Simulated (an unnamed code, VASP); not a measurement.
## ScAlC2N2 in VASP and in the unnamed code

```
Sc Al C N
1.0
     2.96583    0.63493   -0.21294
     0.70617    4.06368    0.29422
     1.39292    2.64285    5.61472
Sc Al C N
1 1 2 2
Direct
  0.00000 0.00000 0.00000
  0.50000 0.50000 0.50000
  0.31640 0.12341 0.24312
  0.68360 0.87659 0.75688
  0.15001 0.37456 0.32577
  0.84999 0.62544 0.67423
```

Alike in both runs: functional PBE; k mesh 4 × 4 × 4; occupations gaussian, width 0.1 eV; no spin polarisation.

The unnamed code relaxed the structure, and its values are those at the end. VASP's run is a single point on that final structure, the one shown.

```csv
,VASP,unnamed code
version,VASP 6.6.1,unnamed code
potentials or method,"VASP PAW PBE potentials, release 64 (Sc_sv, Al, C, N)","scalar-relativistic, plane waves, PAW"
plane-wave cutoff (eV),520,420
valence electrons in the cell,32,32
```

|  | VASP | unnamed code | unnamed code less VASP |
| --- | --- | --- | --- |
| gap on the k mesh at the Fermi level (eV) | none | none | - |
| pressure (GPa) | 0.6 | 0.2 | -0.35 |
| rms of the force components (eV/Å) | 0.054 | 0.008 | -0.0459 |

A gap of «none» marks a metal or a gap that the smearing closes.

The k mesh is coarse, so the values compare programs but aren't converged.

Run times:

- unnamed code: 90 s of wall time on 1 thread of an Intel Xeon Platinum 8488C (Sapphire Rapids), started by `dft run input.yaml --threads 1 --pin off --max-ram 2560MiB --backend cpu --events-out ev --progress --plain --runs-dir out`.

Each run was timed once on a shared host, so it is rough. The unnamed code's time covers its whole relaxation, of 22 steps. The unnamed code was a development build. These times show the scale of the cost.
